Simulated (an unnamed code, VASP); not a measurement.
# One calculation of ZnSe, two programs

INCAR

```
ALGO = Normal ; DIPOL = 0.5 0.5 0.390
EDIFF = 1E-6 ; ENCUT = 400
GGA = PE ; GGA_COMPAT = False
IDIPOL = 3 ; ISIF = 2
ISMEAR = 0 ; IVDW = 12
LASPH = True ; LCHARG = True
LDIPOL = True ; LELF = True
LREAL = False ; LVACPOTAV = True
LVHAR = True ; LWAVE = False
NBANDS = 26 ; NELM = 120
NELMDL = -8 ; PREC = Accurate
SIGMA = 0.05
```

Contents of KPOINTS:

```
k-points
0
Gamma
  9 9 1
```

POSCAR

```
ZnSe
1.0
    4.0653987219      0.0000000000      0.0000000000
   -2.0326993610      3.5207385697      0.0000000000
    0.0000000000      0.0000000000     18.0124953652
Zn Se
2 2
Direct
    0.3333333333      0.6666666667      0.2640526804
    0.6666666667      0.3333333333      0.5308812117
    0.6666666667      0.3333333333      0.2498265737
    1.0000000000      0.0000000000      0.5166551049
```

Input for the unnamed code:

```yaml
crystal:
  lattice:
    - [4.0653987219, 0.0, 0.0]
    - [-2.032699361, 3.5207385697, 0.0]
    - [0.0, 0.0, 18.0124953652]
  atoms:
    - { symbol: Zn, position: [0.3333333333, 0.6666666667, 0.2640526804] }
    - { symbol: Se, position: [0.6666666667, 0.3333333333, 0.2498265737] }
    - { symbol: Zn, position: [0.6666666667, 0.3333333333, 0.5308812117] }
    - { symbol: Se, position: [1.0, 0.0, 0.5166551049] }
basis:
  ecutwfc: 420
kpoints:
  mp_grid: { grid: [9, 9, 1] }
hamiltonian:
  xc: pbe
  pseudopotentials: { kind: paw, paw: { folder: soft_1 } }
  dispersion: d3bj
scf:
  occupations: { method: gaussian, width: 0.05 }
output:
  forces: true
  eigenvalues: true
  write_density: true
  write_potential: true
  elf: true
  volumetric_format: npy
efield:
  axis: 3
  dipole_correction: true
  ramp_width: 0.04
```

Alike in both runs: task single point; functional PBE; dispersion D3(BJ); k mesh 9 × 9 × 1; occupations gaussian, width 0.05 eV; no spin polarisation.

|  | VASP | unnamed code |
| --- | --- | --- |
| version | VASP 6.6.1 | unnamed code |
| potentials or method | VASP PAW PBE potentials, release 64 (Zn, Se), cutoff 400 eV | scalar-relativistic, plane waves, PAW |
| valence electrons in the cell | 36 | 56 |

|  | VASP | unnamed code | unnamed code less VASP |
| --- | --- | --- | --- |
| gap on the k mesh at the Fermi level (eV) | 1.37 | 1.37 | -0.001 |
| least direct gap on the mesh (eV) | 1.37 | 1.37 | -0.001 |
| rms of the force components (eV/Å) | 0.028 | 0.028 | -0.0005 |

VASP's potentials hold 36 valence electrons a cell and the unnamed code's 56, so a difference there can come from the potentials and not from the codes. The unnamed code's warnings: xc potential rough in thin density.

How long it took:

- unnamed code: 6.3 s of wall time on 1 thread of an Intel Xeon 6975P-C (Granite Rapids), started by `dft run input.yaml --threads 1 --pin off --max-ram 3072MiB --backend cpu --events-out ev --progress --plain --runs-dir out`.

Each time is that of a single run on a host shared with other jobs, which can slow it. A run may also have computed things that aren't shown. The unnamed code was a development build.
